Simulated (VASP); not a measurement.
Here is a VASP 6.6.1 calculation.

INCAR

```
SYSTEM = CdHg2Se3
PREC = Accurate
ENCUT = 520
EDIFF = 1E-6
ISMEAR = 0
SIGMA = 0.1
LREAL = .False.
LASPH = .True.
NELM = 60
ALGO = Normal
ISIF = 2
LWAVE = .False.
LCHARG = .True.
GGA = PE
LELF = .True.
LVHAR = .True.
NBANDS = 36
```

Contents of KPOINTS:

```
Automatic mesh
0
Gamma
  6 6 6
  0 0 0
```

POSCAR

```
CdHg2Se3
1.0
   -2.2128375613      2.2128375613      9.3617251040
    2.2128375613     -2.2128375613      9.3617251040
    2.2128375613      2.2128375613     -9.3617251040
Cd Hg Se
1 2 3
Direct
    0.5000000000      0.5000000000      0.0000000000
    0.8339580736      0.8339580736      0.0000000000
    0.1660419264      0.1660419264      0.0000000000
    0.2500000000      0.7500000000      0.5000000000
    0.5818462794      0.0818462794      0.5000000000
    0.9181537206      0.4181537206      0.5000000000
```

Potentials or basis: VASP PAW PBE potentials, release 64 (Cd, Hg, Se).

Launch:

```console
$ cat potpaw_PBE.64/Cd/POTCAR potpaw_PBE.64/Hg/POTCAR potpaw_PBE.64/Se/POTCAR > POTCAR
$ mpirun -np 1 vasp_std > vasp.out
```

What does it give for the band gap on the k mesh?

Zero (filled and empty bands touch).

Predict the largest force.

0.009 eV/Å.

Predict the pressure.

-0.1 GPa.

Forces on the atoms (eV/Å):
```
Cd   0.000  0.000  0.000
Hg   0.000  0.000  0.001
Hg   0.000  0.000 -0.001
Se   0.000  0.000  0.000
Se   0.000  0.000  0.009
Se   0.000  0.000 -0.009
```

Caveat: semilocal functionals underestimate gaps, and a narrow one can read as zero; spin-orbit coupling is left out, which moves the levels of the heavy elements.

Cost: the PBE single point behind this (6 atoms in its input) took 11 min of wall time on one MPI rank of Intel Xeon Platinum 8488C (Sapphire Rapids). The host was shared, so the time is rough.
